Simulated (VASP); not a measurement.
# BP in VASP: single point with PBEsol+D4

Aim: the single point of BP with PBEsol+D4.

Program: VASP 6.6.1. These are calculated values, not measurements. Logs are shortened: lines on timing, memory, paths and dates and some standing lists are left out, and cuts for length are marked.

## 1. The cell of the first run

The cell holds a slab with vacuum, 2 atoms: a = 3.190 Å, b = 3.190 Å, c = 21.400 Å, α = 90.00°, β = 90.00°, γ = 120.00°.

## 2. Single point, PBEsol+D4

INCAR reads:

```
SYSTEM = BP
PREC = Accurate
ENCUT = 420
EDIFF = 1E-6
ISMEAR = 0
SIGMA = 0.04
LREAL = .FALSE.
LASPH = .TRUE.
NELM = 120
ALGO = Normal
ISIF = 2
LWAVE = .FALSE.
LCHARG = .FALSE.
LDIPOL = .TRUE.
IDIPOL = 3
DIPOL = 0.5 0.5 0.649
GGA = PS
IVDW = 13
NBANDS = 11
GGA_COMPAT = .FALSE.
NELMDL = -8
```

KPOINTS reads:

```
regular mesh
0
G
  12 12 1
  0 0 0
```

POSCAR reads:

```
BP
1.0
    3.1904866898      0.0000000000      0.0000000000
   -1.5952433449      2.7630425238      0.0000000000
    0.0000000000      0.0000000000     21.4000000000
B P
1 1
Direct
    0.0000000000      0.0000000000      0.6493596529
    0.3333333333      0.6666666667      0.6489306949
```

Potentials or basis: VASP PAW PBE potentials, release 64 (B, P).

The run is started by

```console
> cat potpaw_PBE.64/B/POTCAR potpaw_PBE.64/P/POTCAR > POTCAR
> mpirun -np 1 vasp_std > vasp.out
```

OUTCAR:

```text
SYSTEM = BP
   PREC = Accurate
   ENCUT = 420
   EDIFF = 1E-6
   ISMEAR = 0
   LREAL = .FALSE.
   LASPH = .TRUE.
   NELM = 120
   ISIF = 2
   GGA = PS
   IVDW = 13
   NELMDL = -8

 ion  position               nearest neighbor table
   1  0.000  0.000  0.649-   2 1.84   2 1.84   2 1.84
   2  0.333  0.667  0.649-   1 1.84   1 1.84   1 1.84

  LATTYP: Found a hexagonal cell.
 ALAT       =     3.1904866898
 C/A-ratio  =     6.7074406135

  Lattice vectors:

 A1 = (   3.1904866898,   0.0000000000,   0.0000000000)
 A2 = (  -1.5952433449,   2.7630425238,   0.0000000000)
 A3 = (   0.0000000000,   0.0000000000,  21.4000000000)

Analysis of symmetry for initial positions (statically):
=====================================================================
 Subroutine PRICEL returns:
 Original cell was already a primitive cell.

 Routine SETGRP: Setting up the symmetry group for a
 hexagonal supercell.

 Subroutine GETGRP returns: Found  6 space group operations
 (whereof  6 operations were pure point group operations)
 out of a pool of 24 trial point group operations.

The static configuration has the point symmetry C_3v.

Analysis of symmetry for dynamics (positions and initial velocities):
=====================================================================
 Subroutine PRICEL returns:
 Original cell was already a primitive cell.

 Routine SETGRP: Setting up the symmetry group for a
 hexagonal supercell.

 Subroutine GETGRP returns: Found  6 space group operations
 (whereof  6 operations were pure point group operations)
 out of a pool of 24 trial point group operations.

The dynamic configuration has the point symmetry C_3v.

 Subroutine INISYM returns: Found  6 space group operations
 (whereof  6 operations are pure point group operations),
 and found     1 'primitive' translations

----------------------------------------------------------------------------------------

                                     Primitive cell

  volume of cell :     188.6506

  direct lattice vectors                    reciprocal lattice vectors
     3.190486690  0.000000000  0.000000000     0.313431804  0.180959937  0.000000000
    -1.595243345  2.763042524  0.000000000     0.000000000  0.361919873  0.000000000
     0.000000000  0.000000000 21.400000000     0.000000000  0.000000000  0.046728972

  length of vectors
     3.190486690  3.190486690 21.400000000     0.361919873  0.361919873  0.046728972

  position of ions in fractional coordinates (direct lattice)
     0.000000000  0.000000000  0.649359653
     0.333333333  0.666666667  0.648930695

  ion indices of the primitive-cell ions
   primitive index   ion index
                 1           1
                 2           2

----------------------------------------------------------------------------------------

 KPOINTS: regular mesh

Automatic generation of k-mesh.
 Grid dimensions read from file:
 generate k-points for:   12   12    1

 Generating k-lattice:

  Cartesian coordinates                     Fractional coordinates (reciprocal lattice)
     0.026119317  0.015079995  0.000000000     0.083333333  0.000000000  0.000000000
     0.000000000  0.030159989  0.000000000     0.000000000  0.083333333  0.000000000
     0.000000000  0.000000000  0.046728972     0.000000000  0.000000000  1.000000000

  Length of vectors
     0.030159989  0.030159989  0.046728972

  Shift w.r.t. Gamma in fractional coordinates (k-lattice)
     0.000000000  0.000000000  0.000000000

 Subroutine IBZKPT returns following result:
 ===========================================

 Found     19 irreducible k-points:

 Following reciprocal coordinates:
            Coordinates               Weight
  0.000000  0.000000  0.000000      1.000000
  0.083333 -0.000000  0.000000      6.000000
  0.166667 -0.000000  0.000000      6.000000
  0.250000  0.000000  0.000000      6.000000
  0.333333 -0.000000  0.000000      6.000000
  0.416667 -0.000000  0.000000      6.000000
[... 11 lines left out ...]
  0.333333  0.250000  0.000000     12.000000
  0.333333  0.333333  0.000000      2.000000
   k-points           NKPTS =     19   k-points in BZ     NKDIM =     19   number of bands    NBANDS=     11
   number of dos      NEDOS =    301   number of ions     NIONS =      2
   total plane-waves  NPLWV =  82944
   dimension x,y,z NGX =    24 NGY =   24 NGZ =  144
   dimension x,y,z NGXF=    48 NGYF=   48 NGZF=  288
   ions per type =               1   1
   NGX,Y,Z   is equivalent  to a cutoff of  12.51, 12.51, 11.19 a.u.
   NGXF,Y,Z  is equivalent  to a cutoff of  25.01, 25.01, 22.37 a.u.
 SYSTEM =  BP
   PREC   = accura    normal or accurate (medium, high low for compatibility)
   ISTART =      0    job   : 0-new  1-cont  2-samecut
   ICHARG =      2    charge: 1-file 2-atom 10-const
   ISPIN  =      1    spin polarized calculation?
   LNONCOLLINEAR =      F non collinear calculations
   LSORBIT =      F    spin-orbit coupling
   LASPH  =      T    aspherical Exc in radial PAW
   ENCUT  =  420.0 eV  30.87 Ry    5.56 a.u.   5.33  5.33 35.76*2*pi/ulx,y,z
   NELM   =    120;   NELMIN=  2; NELMDL= -8     # of ELM steps
   EDIFF  = 0.1E-05   stopping-criterion for ELM
   LREAL  =      F    real-space projection
   EDIFFG = 0.1E-04   stopping-criterion for IOM
   NSW    =      0    number of steps for IOM
[... 5 lines left out ...]
   TEBEG  =    0.0;   TEEND  =   0.0 temperature during run
   PSTRESS=    0.0 pullay stress
   NELECT =       8.0000    total number of electrons
   NUPDOWN=      -1.0000    fix difference up-down
   EMIN   =  10.00;   EMAX   =-10.00  energy-range for DOS
   EFERMI =   0.00;   METHOD = LEGACY
   ISMEAR =     0;   SIGMA  =   0.04  broadening in eV -4-tet -1-fermi 0-gaus
   EFERMI_NEDOS =   21; number of points for ismear=-14 and -15
   IALGO  =     38    algorithm
   IMIX   =      4    mixing-type and parameters
     AMIX     =   0.40;   BMIX     =  1.00
     AMIX_MAG =   1.60;   BMIX_MAG =  1.00
  volume/ion in A,a.u.               =      94.33       636.54
  Fermi-wavevector in a.u.,A,eV,Ry     =   0.570890  1.078825  4.434341  0.325915
  Thomas-Fermi vector in A             =   1.611128
   LORBIT       =      0    0 simple, 1 ext, 2 COOP (PROOUT), +10 PAW based schemes
   GGA     = PS    functional components
   LHFCALC =     F    Hartree Fock is set to
   AEXX    =    0.0000 exact exchange contribution
   IVDW    =    13    specifies the selected vdW correction
   LEPSILON=     F    determine dielectric tensor
   LRPA    =     F    only Hartree local field effects (RPA)
 non-spin polarized calculation
 Gauss-broadening in eV      SIGMA  =   0.04
  energy-cutoff  :      420.00
  volume of cell :      188.65
 maximum number of plane-waves:      3731
 NGX is ok and might be reduce to    24
   NGX = 11   NGY = 11   NGZ = 71

 dipolmoment           0.000000      0.000000     -0.000001 electrons x Angstroem

 number of electron       8.0000001 magnetization

 dipolmoment           0.000000      0.000000      0.000247 electrons x Angstroem

 Free energy of the ion-electron system (eV)
  ---------------------------------------------------
  ext. energy  EPLUGINS =         0.00000000
  ---------------------------------------------------
  free energy    TOTEN  =       -12.70998535 eV

  energy without entropy =      -12.70998535  energy(sigma->0) =      -12.70998535

 E-fermi :  -3.4312     XC(G=0):  -2.0217

 val. band max:       -3.6321502625   @ k =   0.3333   0.3333   0.0000
 cond. band min:      -2.7719629472   @ k =   0.3333   0.3333   0.0000
 fundamental gap:      0.8601873153
 Fermi energy:        -3.4311879931

 k-point     1 :       0.0000    0.0000    0.0000
  band No.  band energies     occupation
      1     -17.4094      2.00000
      2      -7.8896      2.00000
      3      -5.2389      2.00000
      4      -5.2389      2.00000
      5       0.1798      0.00000
      6       1.0653      0.00000
      7       1.0653      0.00000
      8       1.3555      0.00000
      9       1.5652      0.00000
     10       2.2307      0.00000
     11       2.4599      0.00000

 k-point     2 :       0.0833   -0.0000    0.0000
  band No.  band energies     occupation
      1     -17.3020      2.00000
      2      -7.7728      2.00000
      3      -5.7787      2.00000
      4      -5.4503      2.00000
      5       0.2969      0.00000
      6       0.8861      0.00000
      7       1.4895      0.00000
      8       1.5067      0.00000
      9       1.7068      0.00000
     10       2.5934      0.00000
     11       2.6345      0.00000

 k-point     3 :       0.1667   -0.0000    0.0000
  band No.  band energies     occupation
      1     -16.9826      2.00000
      2      -7.4252      2.00000
      3      -7.0546      2.00000
      4      -5.9364      2.00000
      5       0.3639      0.00000
      6       0.7862      0.00000
      7       1.8887      0.00000
      8       2.1181      0.00000
      9       2.6776      0.00000
     10       2.9805      0.00000
     11       3.1881      0.00000
[... 197 lines left out ...]
 k-point    18 :       0.3333    0.2500    0.0000
  band No.  band energies     occupation
      1     -14.1578      2.00000
      2     -11.4841      2.00000
      3      -9.5602      2.00000
      4      -4.1495      2.00000
      5      -2.2988      0.00000
      6       2.9175      0.00000
      7       3.0381      0.00000
      8       4.4713      0.00000
      9       5.5872      0.00000
     10       6.4560      0.00000
     11       6.6149      0.00000

 k-point    19 :       0.3333    0.3333    0.0000
  band No.  band energies     occupation
      1     -13.8928      2.00000
      2     -11.5412      2.00000
      3     -10.0162      2.00000
      4      -3.6322      2.00000
      5      -2.7720      0.00000
      6       2.6651      0.00000
      7       3.7727      0.00000
      8       4.8576      0.00000
      9       6.1167      0.00000
     10       7.1702      0.00000
     11       7.2771      0.00000

------------------------ aborting loop because EDIFF is reached ----------------------------------------

 vacuum level on the upper side and lower side of the slab       (xc-potential included)        -0.103        -0.098

  DFT-D4 for vdW energy calculation

  Edisp (eV):   -0.13992

  FORCE on cell =-STRESS in cart. coord.  units (eV):
  Direction    XX          YY          ZZ          XY          YZ          ZX
  --------------------------------------------------------------------------------------
  -------------------------------------------------------------------------------------
  Total       0.18824     0.18824    -0.00485     0.00000     0.00000     0.00000
  in kB       1.59867     1.59867    -0.04118     0.00000     0.00000     0.00000
  external pressure =        1.05 kB  Pullay stress =        0.00 kB

 VOLUME and BASIS-vectors are now :
 -----------------------------------------------------------------------------
  energy-cutoff  :      420.00
  volume of cell :      188.65
      direct lattice vectors                 reciprocal lattice vectors
     3.190486690  0.000000000  0.000000000     0.313431804  0.180959937  0.000000000
    -1.595243345  2.763042524  0.000000000     0.000000000  0.361919873  0.000000000
     0.000000000  0.000000000 21.400000000     0.000000000  0.000000000  0.046728972

 POSITION                                       TOTAL-FORCE (eV/Angst)
 -----------------------------------------------------------------------------------
      0.00000      0.00000     13.89630        -0.000000      0.000000     -0.024113
     -0.00000      1.84203     13.88712         0.000000     -0.000000      0.024113
 -----------------------------------------------------------------------------------
    total drift:                               -0.000000      0.000000      0.000096

  FREE ENERGIE OF THE ION-ELECTRON SYSTEM (eV)
  ---------------------------------------------------
  free  energy   TOTEN  =       -12.8499015676 eV

  energy  without entropy=      -12.8499015676  energy(sigma->0) =      -12.84990157

 vacuum level on the upper side and lower side of the slab         1.389         1.386
```

It took 35 s on 1 thread of Intel Xeon 8259CL, shared host; peak memory 0.26 GiB.

What came out:

```
Free energy                : -12.8499 eV
Largest force              : 0.024 eV/Å
Band gap on the k mesh     : 0.86 eV
Dispersion energy per atom : -0.070 eV
```

Forces on the atoms (eV/Å):
```
B    0.000  0.000 -0.024
P    0.000  0.000  0.024
```

Caveat: the PAW data sets were made with another functional, which shifts forces and pressure a little.
